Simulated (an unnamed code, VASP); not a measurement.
Ta8SiN6: VASP beside the unnamed code

```
Ta N Si
1.0
     0.00000    4.41573    4.41573
     4.41573    0.00000    4.41573
     4.41573    4.41573    0.00000
Ta N Si
8 6 1
Cartesian
  2.0654 2.0830 2.4467
  4.3979 4.4080 2.2438
  4.3426 2.3182 4.3538
  6.6000 4.5633 4.3374
  2.3047 4.3509 4.3504
  4.5524 6.6159 4.3344
  4.4319 4.4468 6.4439
  6.6155 6.6340 6.6365
  0.0152 0.0285 -0.0457
  2.2142 -0.0394 2.1604
  4.3645 2.2078 2.1704
  -0.0560 2.2265 2.1597
  2.1953 4.3799 2.1699
  2.2577 2.2656 4.5802
  2.2452 2.2535 0.1437
```

Alike in both runs: task single point; functional r2SCAN; k mesh 4 × 4 × 4; occupations methfessel-paxton of order 1, width 0.1 eV; no spin polarisation.

```csv
,VASP,unnamed code
version,VASP 6.6.1,unnamed code
potentials or method,"VASP PAW PBE potentials, release 64 (Ta_pv, N, Si), cutoff 580 eV",plane-wave PAW DFT
valence electrons in the cell,122,138
```

VASP gave:

| Item | Value |
| --- | --- |
| rms of the force components (eV/Å) | 0.161 |

Q: What did the unnamed code give for the same quantities?

A: rms of the force components (eV/Å): 0.142.

VASP's potentials were made for PBE, not for r2SCAN. With one functional, cell and mesh, what is left measures potentials, basis and numerics. VASP's potentials hold 122 valence electrons a cell and the unnamed code's 138, so a difference there can come from the potentials and not from the codes.

Neither program's run includes spin-orbit coupling.

Time and hardware:

|  | VASP | unnamed code |
| --- | --- | --- |
| wall time | not given | 10 s |
| run on | 1 core | 8 threads |
| processor | AMD EPYC 7R13 | Intel Xeon Platinum 8488C (Sapphire Rapids) |
| launch command | `mpirun -np 1 vasp_std > vasp.out` | `dft run input.yaml --threads 8 --pin off --max-ram 19783MiB --backend cpu --events-out ev --progress --plain --runs-dir out` |

Each run was timed once on a shared host, so it is rough. A run may also have computed things that aren't shown. The unnamed code was a development build. These times show the scale of the cost.
